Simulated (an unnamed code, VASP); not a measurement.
**Two plane-wave programs on Sr**

Contents of INCAR:

```
PREC = Accurate ; ENCUT = 520
EDIFF = 1E-6 ; ISMEAR = 0
SIGMA = 0.15 ; LREAL = False
LASPH = True ; NELM = 80
ALGO = Fast ; ISIF = 2
LWAVE = False ; LCHARG = False
GGA = PE ; NBANDS = 11
```

Contents of KPOINTS:

```
Automatic mesh
0
Gamma
  14 14 14
```

Contents of POSCAR:

```
Sr
1.0
    0.0000000000      2.9206560000      3.2857380000
    2.9206560000      0.0000000000      3.2857380000
    2.9206560000      2.9206560000      0.0000000000
Sr
1
Direct
    0.0000000000      0.0000000000      0.0000000000
```

Input for the unnamed code:

```yaml
crystal:
  lattice:
    - [0.0, 2.920656, 3.285738]
    - [2.920656, 0.0, 3.285738]
    - [2.920656, 2.920656, 0.0]
  atoms:
    - { symbol: Sr, position: [0.0, 0.0, 0.0] }
basis:
  ecutwfc: 420
kpoints:
  mp_grid: { grid: [14, 14, 14] }
hamiltonian:
  xc: pbe
scf:
  occupations: { method: gaussian, width: 0.15 }
output:
  forces: true
  stress: true
  eigenvalues: true
```

Change from the starting cell: strain -0.040 along x and y, +0.080 along z, atoms carried along.

Alike in both runs: task single point; functional PBE; k mesh 14 × 14 × 14; occupations gaussian, width 0.15 eV; no spin polarisation.

|  | VASP | unnamed code |
| --- | --- | --- |
| version | VASP 6.6.1 | unnamed code |
| potentials or method | VASP PAW PBE potentials, release 64 (Sr_sv) | scalar-relativistic, plane waves, PAW |
| plane-wave cutoff (eV) | 520 | 420 |
| valence electrons in the cell | 10 | 10 |

```tsv
	VASP	unnamed code	unnamed code less VASP
gap on the k mesh at the Fermi level (eV)	none	none	-
pressure (GPa)	-0.3	-0.3	0.00
traceless stress, the component that is largest in VASP (GPa)	-0.68	-0.68	-0.002
```

A gap of «none» marks a metal or a gap that the smearing closes. With one functional, cell and mesh, what is left measures potentials, basis and numerics.
